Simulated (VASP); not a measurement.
# YZr7O16 (a cell with a defect) in VASP: a series of runs, part 2 of 2

VASP 6.6.1. The steps go on from the part before.

### Step 3. Relaxation of the atoms, PBE

File INCAR:

```
SYSTEM = YZr7O16
PREC = Accurate
ENCUT = 520
EDIFF = 1E-7
ISMEAR = 0
SIGMA = 0.01
LREAL = .FALSE.
LASPH = .TRUE.
NELM = 120
ALGO = Normal
ISIF = 2
LWAVE = .FALSE.
LCHARG = .FALSE.
GGA = PE
IBRION = 2
NSW = 65
EDIFFG = -0.025
NELECT = 190.0
GGA_COMPAT = .FALSE.
NELMIN = 4
KPAR = 2
NCORE = 2
```

File KPOINTS:

```
Automatic mesh
0
G
  2 2 2
  0 0 0
```

File POSCAR:

```
YZr7O16
1.0
   -5.1158283576     -5.1158283576      0.0000000000
   -5.1158283576      0.0000000000     -5.1158283576
    0.0000000000     -5.1158283576     -5.1158283576
Y Zr O
1 7 16
Direct
    0.5011721626      0.4900753439      0.0034627085
    1.0017536966      0.4955479198      0.0002733188
    0.4985561428      0.9987862297     -0.0001449536
    0.9977688834      0.9948651787      0.0040591163
    0.5027312071      0.4993644373      0.4992518236
    1.0015783822      0.4957632471      0.5030970475
    0.4986723518      0.9987927641      0.5031826823
    1.0000330414      0.9973141850      0.5015750588
    0.3878248230      0.3799367903      0.3895591283
    0.8454109425      0.3571385056      0.3977696045
    0.3596534467      0.8421551088      0.3999807458
    0.8963563129      0.8959886749      0.3467724663
    0.3847138727      0.3850939360      0.8425834105
    0.8838741334      0.3339395256      0.8930042000
    0.3462730779      0.8820615785      0.8860125341
    0.8982897031      0.8944579125      0.8612004670
    0.1459986266      0.1420071554      0.1278733285
    0.5941101471      0.1035816333      0.1506792571
    0.1030186243      0.5940596090      0.1506717930
    0.6498809826      0.6432278987      0.1011427113
    0.1451073451      0.1432885161      0.5838550802
    0.6263496789      0.0805240958      0.6472949441
    0.0822392062      0.6240095670      0.6466686712
    0.6486274893      0.6459484143      0.6065466664
```

Potentials or basis: VASP PAW PBE potentials, release 64 (Y_sv, Zr_sv, O).

Launch:

```console
$ cat potpaw_PBE.64/Y_sv/POTCAR potpaw_PBE.64/Zr_sv/POTCAR potpaw_PBE.64/O/POTCAR > POTCAR
$ mpirun -np 4 vasp_std > vasp.out
```

OUTCAR:

```text
SYSTEM = YZr7O16
   PREC = Accurate
   ENCUT = 520
   EDIFF = 1E-7
   ISMEAR = 0
   LREAL = .FALSE.
   LASPH = .TRUE.
   NELM = 120
   ISIF = 2
   GGA = PE
   IBRION = 2
   NSW = 65
   EDIFFG = -0.025
   NELECT = 190.0
   NELMIN = 4

 ion  position               nearest neighbor table
   1  0.501  0.490  0.003-  14 2.27  13 2.27   9 2.29  18 2.29  15 2.32  24 2.36  19 2.36  20 2.37
                             3 3.58   7 3.59   4 3.59   2 3.61   5 3.61   6 3.61   6 3.62   5 3.63
   2  0.002  0.496  0.000-  19 2.08  20 2.09  17 2.10  23 2.10  13 2.27  14 2.29  10 2.36  16 2.36
                             3 3.59   6 3.60   1 3.61   5 3.61   4 3.61   8 3.62   8 3.62   4 3.62
   3  0.499  0.999  1.000-  18 2.09  22 2.10  17 2.10  20 2.11  15 2.27  13 2.29  16 2.37  11 2.37
                             1 3.58   7 3.59   2 3.59   4 3.61   5 3.61   8 3.62   8 3.62   5 3.62
   4  0.998  0.995  0.004-  14 2.00  12 2.03  16 2.03  15 2.06  19 2.37  18 2.39  17 2.48  21 2.48
                             1 3.59   6 3.61   7 3.61   2 3.61   3 3.61   8 3.62   8 3.62   3 3.62
   5  0.503  0.499  0.499-  13 2.03  10 2.03   9 2.03  11 2.03  20 2.36  24 2.37  22 2.48  23 2.49
                             1 3.61   6 3.61   2 3.61   7 3.61   3 3.61   8 3.62   8 3.62   3 3.62
   6  0.002  0.496  0.503-  19 2.09  24 2.09  21 2.10  23 2.10   9 2.29  14 2.31  10 2.37  12 2.37
                             7 3.60   2 3.60   5 3.61   4 3.61   1 3.61   8 3.62   8 3.62   1 3.62
   7  0.499  0.999  0.503-  18 2.09  24 2.09  22 2.10  21 2.10   9 2.26  15 2.27  12 2.36  11 2.36
                             1 3.59   3 3.59   6 3.60   4 3.61   5 3.61   8 3.62   8 3.62   5 3.62
   8  0.000  0.997  0.502-  16 2.14  11 2.14  10 2.14  12 2.14  23 2.22  21 2.22  22 2.22  17 2.22
                             5 3.62   2 3.62   7 3.62   3 3.62   4 3.62   6 3.62   6 3.62   3 3.62
   9  0.388  0.380  0.390-   5 2.03   7 2.26   6 2.29   1 2.29
  10  0.845  0.357  0.398-   5 2.03   8 2.14   2 2.36   6 2.37
  11  0.360  0.842  0.400-   5 2.03   8 2.14   7 2.36   3 2.37
  12  0.896  0.896  0.347-   4 2.03   8 2.14   7 2.36   6 2.37
  13  0.385  0.385  0.843-   5 2.03   1 2.27   2 2.27   3 2.29
  14  0.884  0.334  0.893-   4 2.00   1 2.27   2 2.29   6 2.31
[... 8 lines left out ...]
  23  0.082  0.624  0.647-   6 2.10   2 2.10   8 2.22   5 2.49
  24  0.649  0.646  0.607-   7 2.09   6 2.09   1 2.36   5 2.37

  LATTYP: Found a face centered cubic cell.
 ALAT       =    10.2316567152

  Lattice vectors:

 A1 = (  -5.1158283576,  -5.1158283576,   0.0000000000)
[... 207 lines left out ...]

------------------------ aborting loop because EDIFF is reached ----------------------------------------

  FORCE on cell =-STRESS in cart. coord.  units (eV):
  Direction    XX          YY          ZZ          XY          YZ          ZX
  --------------------------------------------------------------------------------------
  -------------------------------------------------------------------------------------
  Total        4.9527066      7.1371771      6.7523593     -0.1396167      0.1234848      0.4197656
  in kB       29.6329775     42.7030763     40.4006391     -0.8353530      0.7388327      2.5115366
  external PRESSURE =      37.5788976 kB  Pullay stress =       0.0000000 kB
[... 155 lines left out ...]
  FREE ENERGIE OF THE ION-ELECTRON SYSTEM (eV)
  ---------------------------------------------------
  free  energy   TOTEN  =      -230.7423688045 eV

  energy  without entropy=     -230.7389872135  energy(sigma->0) =     -230.74067801

[... ionic steps 4 to 37 ...]

--------------------------------------- Ionic step       38  -------------------------------------------

 number of electron     190.0000009 magnetization

------------------------ aborting loop because EDIFF is reached ----------------------------------------
[... 111 lines left out ...]
--------------------------------------- Ionic step       40  -------------------------------------------

 number of electron     190.0000009 magnetization

 Free energy of the ion-electron system (eV)
  ---------------------------------------------------
  ext. energy  EPLUGINS =         0.00000000
  ---------------------------------------------------
  free energy    TOTEN  =      -231.01424898 eV

  energy without entropy =     -231.01232082  energy(sigma->0) =     -231.01328490

 E-fermi :   6.2437     XC(G=0): -11.6375

 val. band max:        6.0099595323   @ k =   0.0000   0.5000   0.5000
 cond. band min:       6.2466907890   @ k =   0.5000   0.5000   0.0000
 fundamental gap:      0.2367312567
 Fermi energy:         6.2437452165

 k-point     1 :       0.0000    0.0000    0.0000
  band No.  band energies     occupation
      1     -41.4588      2.00000
      2     -41.4284      2.00000
      3     -41.4277      2.00000
      4     -41.4271      2.00000
      5     -41.4133      2.00000
      6     -41.4126      2.00000
[... 869 lines left out ...]
    106      11.2164      0.00000
    107      11.2223      0.00000
 [bands above 107 left out]

------------------------ aborting loop because EDIFF is reached ----------------------------------------

  FORCE on cell =-STRESS in cart. coord.  units (eV):
  Direction    XX          YY          ZZ          XY          YZ          ZX
  --------------------------------------------------------------------------------------
  -------------------------------------------------------------------------------------
  Total       -1.5347895     -1.5318444     -1.5285773      0.0216231     -0.0080502     -0.0285916
  in kB       -9.1829350     -9.1653139     -9.1457660      0.1293751     -0.0481659     -0.1710687
  external PRESSURE =      -9.1646716 kB  Pullay stress =       0.0000000 kB
[... 39 lines left out ...]
  FREE ENERGIE OF THE ION-ELECTRON SYSTEM (eV)
  ---------------------------------------------------
  free  energy   TOTEN  =      -231.0142489842 eV

  energy  without entropy=     -231.0123208152  energy(sigma->0) =     -231.01328490

 reached required accuracy - stopping structural energy minimisation
```

Wall time 74 min (4 MPI ranks of Intel Xeon Platinum 8259CL at 2.50GHz (Skylake/Cascade Lake), shared host); peak memory 0.35 GiB.

What came out:

* Free energy: -231.0142 eV
* Energy gained by relaxing: 13.1 meV/atom
* Ionic steps: 40
* Largest force after relaxing: 0.022 eV/Å

Forces in eV/Å, atoms in the order of the input:
```
Y    0.007  0.009 -0.010
Zr  -0.013 -0.011 -0.009
Zr  -0.005 -0.003  0.010
Zr   0.010 -0.007  0.008
Zr  -0.006 -0.003 -0.001
Zr  -0.012  0.013  0.010
Zr  -0.001 -0.009  0.002
Zr   0.011  0.004 -0.005
O   -0.007  0.005  0.008
O   -0.012 -0.002  0.000
O   -0.006 -0.002  0.001
O   -0.005 -0.006  0.005
O   -0.006 -0.010 -0.004
O    0.022 -0.002  0.000
O    0.006 -0.010  0.013
O    0.000 -0.004  0.002
O    0.009  0.013  0.003
O   -0.008 -0.002  0.009
O    0.017 -0.003 -0.006
O    0.000  0.003 -0.006
O    0.008 -0.010 -0.011
O   -0.008  0.016 -0.014
O   -0.005  0.011 -0.006
O    0.003  0.010  0.003
```

The path:
| step | energy change (eV) | largest force (eV/Å) | pressure (GPa) |
| --- | --- | --- | --- |
| 1 | 0.0000 | 0.6453 | 3.76 |
| 2 | -0.0423 | 0.2129 | 3.36 |
| 3 | -0.0423 | 0.2100 | 3.36 |
| 4 | -0.0523 | 0.1117 | 3.19 |
| 5 | -0.0541 | 0.1345 | 3.09 |
| 6 | -0.0609 | 0.0963 | 2.89 |
| 7 | -0.0637 | 0.1252 | 2.67 |
| 8 | -0.0690 | 0.0794 | 2.47 |
| 9 | -0.0717 | 0.1445 | 2.28 |
| 10 | -0.0750 | 0.2931 | 1.96 |
| 11 | -0.0632 | 0.5771 | 1.42 |
| 12 | -0.0756 | 0.3460 | 1.86 |
| 13 | -0.0763 | 0.3512 | 1.84 |
| 14 | -0.0786 | 0.3658 | 1.78 |
| 15 | -0.0828 | 0.3860 | 1.66 |
| 16 | -0.0937 | 0.4225 | 1.41 |
| 17 | -0.1021 | 0.5581 | 0.94 |
| 18 | -0.1149 | 0.5630 | 0.77 |
| 19 | -0.1390 | 0.5819 | 0.36 |
| 20 | -0.1304 | 0.6317 | -0.15 |
| 21 | -0.1441 | 0.5999 | 0.11 |
| 22 | -0.1703 | 0.5056 | 0.03 |
| 23 | -0.2262 | 0.3370 | -0.16 |
| 24 | -0.2404 | 0.4025 | -0.32 |
| 25 | -0.2499 | 0.2605 | -0.30 |
| 26 | -0.2632 | 0.2113 | -0.34 |
| 27 | -0.2795 | 0.1730 | -0.45 |
| 28 | -0.2876 | 0.1275 | -0.48 |
| 29 | -0.2974 | 0.1262 | -0.56 |
| 30 | -0.3015 | 0.0769 | -0.60 |
| 31 | -0.3027 | 0.0684 | -0.63 |
| 32 | -0.3045 | 0.0582 | -0.66 |
| 33 | -0.3050 | 0.0728 | -0.69 |
| 34 | -0.3065 | 0.0515 | -0.72 |
| 35 | -0.3083 | 0.0834 | -0.80 |
| 36 | -0.3099 | 0.0674 | -0.83 |
| 37 | -0.3122 | 0.0513 | -0.89 |
| 38 | -0.3135 | 0.0313 | -0.90 |
| 39 | -0.3138 | 0.0357 | -0.91 |
| 40 | -0.3142 | 0.0224 | -0.92 |

Final structure:
```
CELL_PARAMETERS angstrom
-5.11583 -5.11583 0.00000
-5.11583 0.00000 -5.11583
0.00000 -5.11583 -5.11583
ATOMIC_POSITIONS crystal
Y 0.50012 0.49660 0.00184
Zr 0.99991 0.49655 0.00183
Zr 0.49974 0.99669 0.00205
Zr 0.99976 0.99661 0.00203
Zr 0.50017 0.49655 0.50185
Zr 0.99998 0.49649 0.50216
Zr 0.49982 0.99669 0.50198
Zr 0.00024 0.99646 0.50186
O 0.37037 0.36701 0.39246
O 0.87512 0.36678 0.37930
O 0.37032 0.87160 0.37921
O 0.87725 0.87379 0.37713
O 0.37050 0.36689 0.87061
O 0.89056 0.36553 0.87209
O 0.36849 0.88731 0.87241
O 0.87711 0.87398 0.87221
O 0.12399 0.12067 0.13212
O 0.62867 0.10671 0.13266
O 0.11014 0.62564 0.13218
O 0.63068 0.62701 0.13076
O 0.12405 0.12060 0.62362
O 0.63029 0.11812 0.62596
O 0.12210 0.62651 0.62602
O 0.63060 0.62714 0.61204
```

Levels at points of the mesh, in eV from the Fermi level:
| k point | band 91 | band 92 | band 93 | band 94 | band 95 | band 96 | band 97 | band 98 | band 99 | band 100 |
| --- | --- | --- | --- | --- | --- | --- | --- | --- | --- | --- |
| (0.00, 0.00, 0.00) | -0.28 | -0.28 | -0.28 | 0.19 | 0.19 | 0.29 | 3.87 | 3.87 | 4.16 | 4.17 |
| (0.50, 0.00, 0.00) | -0.87 | -0.85 | -0.80 | -0.79 | -0.79 | -0.58 | 4.42 | 4.42 | 4.44 | 4.44 |
| (0.00, 0.50, 0.00) | -0.87 | -0.85 | -0.80 | -0.79 | -0.79 | -0.58 | 4.42 | 4.42 | 4.44 | 4.44 |
| (0.00, 0.00, 0.50) | -0.87 | -0.85 | -0.80 | -0.79 | -0.79 | -0.58 | 4.42 | 4.42 | 4.44 | 4.44 |
| (0.50, 0.50, 0.50) | -0.87 | -0.85 | -0.80 | -0.79 | -0.79 | -0.58 | 4.42 | 4.42 | 4.44 | 4.44 |
| (0.50, 0.50, 0.00) | -0.30 | -0.29 | -0.29 | -0.23 | 0.00 | 0.06 | 4.14 | 4.14 | 4.35 | 4.53 |
| (0.00, 0.50, 0.50) | -0.30 | -0.29 | -0.29 | -0.23 | 0.00 | 0.06 | 4.14 | 4.14 | 4.34 | 4.53 |
| (0.50, 0.00, 0.50) | -0.30 | -0.30 | -0.29 | -0.23 | 0.00 | 0.06 | 4.14 | 4.14 | 4.34 | 4.53 |

Caveat: the k points lie up to 0.53 Å⁻¹ apart, too coarse for converged energies and pressures of a metal; the cell carries a net charge on a neutralising background, which shifts energy and pressure; the cell is charged against a uniform background, so pressure and absolute levels hang on convention.

### Step 4. Single point, PBE, collinear spin

File INCAR:

```
PREC = Accurate
ENCUT = 520
EDIFF = 1E-6
ISMEAR = 0
SIGMA = 0.01
LREAL = F
LASPH = T
NELM = 200
ALGO = Normal
ISIF = 2
LWAVE = F
LCHARG = F
ISPIN = 2
MAGMOM = 0.111 0 0 0 0 0 0 0 0.111 0 0 0 0.111 0.111 0.111 0 0 0.111 0.111 0.111 0 0 0 0.111
LORBIT = 11
LMAXMIX = 4
GGA = PE
NBANDS = 118
GGA_COMPAT = F
```

File KPOINTS:

```
Automatic mesh
0
Gamma
  2 2 2
```

File POSCAR:

```
YZr7O16
1.0
   -5.1158283576     -5.1158283576      0.0000000000
   -5.1158283576      0.0000000000     -5.1158283576
    0.0000000000     -5.1158283576     -5.1158283576
Y Zr O
1 7 16
Direct
    0.4999420557      0.4974386204      0.0014482628
    1.0017536966      0.4955479198      0.0002733188
    0.4985561428      0.9987862297     -0.0001449536
    0.9977688834      0.9948651787      0.0040591163
    0.5027312071      0.4993644373      0.4992518236
    1.0015783822      0.4957632471      0.5030970475
    0.4986723518      0.9987927641      0.5031826823
    1.0000330414      0.9973141850      0.5015750588
    0.3881920772      0.3844607808      0.3837936665
    0.8454109425      0.3571385056      0.3977696045
    0.3596534467      0.8421551088      0.3999807458
    0.8963563129      0.8959886749      0.3467724663
    0.3865779501      0.3858322232      0.8441252506
    0.8823114931      0.3397418900      0.8897459740
    0.3426750871      0.8797139554      0.8880901287
    0.8982897031      0.8944579125      0.8612004670
    0.1459986266      0.1420071554      0.1278733285
    0.5972977277      0.1022459610      0.1499977495
    0.1047945766      0.5952586468      0.1506475197
    0.6485235891      0.6465768071      0.0988723097
    0.1451073451      0.1432885161      0.5838550802
    0.6263496789      0.0805240958      0.6472949441
    0.0822392062      0.6240095670      0.6466686712
    0.6491820762      0.6455954847      0.6062403607
```

Launch:

```console
$ cat potpaw_PBE.64/Y_sv/POTCAR potpaw_PBE.64/Zr_sv/POTCAR potpaw_PBE.64/O/POTCAR > POTCAR
$ mpirun -np 1 vasp_std > vasp.out
```

Run time: 35 min. Hardware: 1 thread of AMD EPYC 9755, shared host; peak memory 0.69 GiB.

Results (log left out):

| Property | Result |
| --- | --- |
| Free energy | -224.7975 eV |
| Pressure | 9.8 GPa |
| Largest force | 0.032 eV/Å |
| Band gap on the k mesh | zero (filled and empty bands overlap) |
| Net moment | 1.00 μB per cell |
| Site moments | Y +0.00; Zr -0.01; O +0.06, +0.05 (each value once) μB |
| Valence electrons inside the program's atomic spheres | Y 9.94; Zr 9.60, 9.72 (each value once); O 5.09, 5.10 (each value once) |

Forces in eV/Å, atoms in the order of the input:
```
Y    0.002  0.002 -0.002
Zr   0.001 -0.004 -0.001
Zr  -0.002  0.015 -0.003
Zr  -0.006 -0.004 -0.005
Zr   0.007 -0.002  0.008
Zr  -0.004 -0.001  0.005
Zr   0.001 -0.003  0.000
Zr  -0.003  0.006  0.003
O    0.011  0.025  0.013
O   -0.021 -0.012  0.001
O   -0.021  0.014 -0.010
O    0.021 -0.012 -0.004
O    0.009 -0.022 -0.015
O   -0.010  0.026 -0.016
O   -0.010 -0.022  0.015
O    0.021  0.013  0.011
O    0.012  0.004 -0.001
O   -0.019 -0.001 -0.002
O   -0.022 -0.004  0.003
O    0.021  0.000  0.002
O    0.014 -0.006 -0.009
O   -0.010 -0.001 -0.001
O   -0.013 -0.006  0.010
O    0.021 -0.006 -0.003
```

Stress tensor (GPa, compression positive):
```
10.28  0.00  0.00
 0.00  9.63  0.00
 0.00  0.00  9.51
```

Levels at points of the mesh, in eV from the Fermi level:
Spin up:
```tsv
k point	band 92	band 93	band 94	band 95	band 96	band 97	band 98	band 99	band 100	band 101
(0.00, 0.00, 0.00)	-0.37	-0.23	-0.22	-0.21	-0.13	4.16	4.53	4.54	4.57	4.84
(0.50, 0.00, 0.00)	-0.62	-0.56	-0.52	-0.47	-0.33	4.64	4.68	4.79	4.84	4.87
(0.00, 0.50, 0.00)	-0.62	-0.57	-0.52	-0.47	-0.33	4.64	4.68	4.79	4.84	4.87
(0.00, 0.00, 0.50)	-0.62	-0.56	-0.52	-0.47	-0.33	4.64	4.68	4.79	4.85	4.87
(0.50, 0.50, 0.50)	-0.62	-0.57	-0.52	-0.47	-0.33	4.64	4.68	4.79	4.84	4.87
(0.50, 0.50, 0.00)	-0.19	-0.16	-0.11	-0.11	-0.09	4.29	4.30	4.57	4.84	4.87
(0.00, 0.50, 0.50)	-0.29	-0.18	-0.12	-0.10	-0.05	4.49	4.81	4.85	4.90	4.90
(0.50, 0.00, 0.50)	-0.30	-0.18	-0.12	-0.10	-0.05	4.50	4.81	4.83	4.88	4.90
```
Spin down:
| k point | band 91 | band 92 | band 93 | band 94 | band 95 | band 96 | band 97 | band 98 | band 99 | band 100 |
| --- | --- | --- | --- | --- | --- | --- | --- | --- | --- | --- |
| (0.00, 0.00, 0.00) | -0.32 | -0.24 | -0.16 | -0.12 | -0.12 | 0.03 | 4.16 | 4.52 | 4.53 | 4.59 |
| (0.50, 0.00, 0.00) | -0.58 | -0.54 | -0.42 | -0.40 | -0.35 | -0.19 | 4.64 | 4.69 | 4.79 | 4.86 |
| (0.00, 0.50, 0.00) | -0.58 | -0.54 | -0.43 | -0.40 | -0.35 | -0.18 | 4.65 | 4.69 | 4.79 | 4.86 |
| (0.00, 0.00, 0.50) | -0.58 | -0.54 | -0.42 | -0.40 | -0.35 | -0.19 | 4.64 | 4.69 | 4.79 | 4.86 |
| (0.50, 0.50, 0.50) | -0.58 | -0.54 | -0.43 | -0.40 | -0.35 | -0.19 | 4.65 | 4.69 | 4.79 | 4.86 |
| (0.50, 0.50, 0.00) | -0.09 | -0.09 | -0.04 | -0.01 | 0.02 | 0.02 | 4.30 | 4.31 | 4.56 | 4.85 |
| (0.00, 0.50, 0.50) | -0.22 | -0.20 | -0.06 | 0.00 | 0.07 | 0.09 | 4.49 | 4.82 | 4.85 | 4.91 |
| (0.50, 0.00, 0.50) | -0.23 | -0.21 | -0.06 | 0.00 | 0.07 | 0.09 | 4.50 | 4.82 | 4.84 | 4.89 |

Caveat: the k points lie up to 0.53 Å⁻¹ apart.
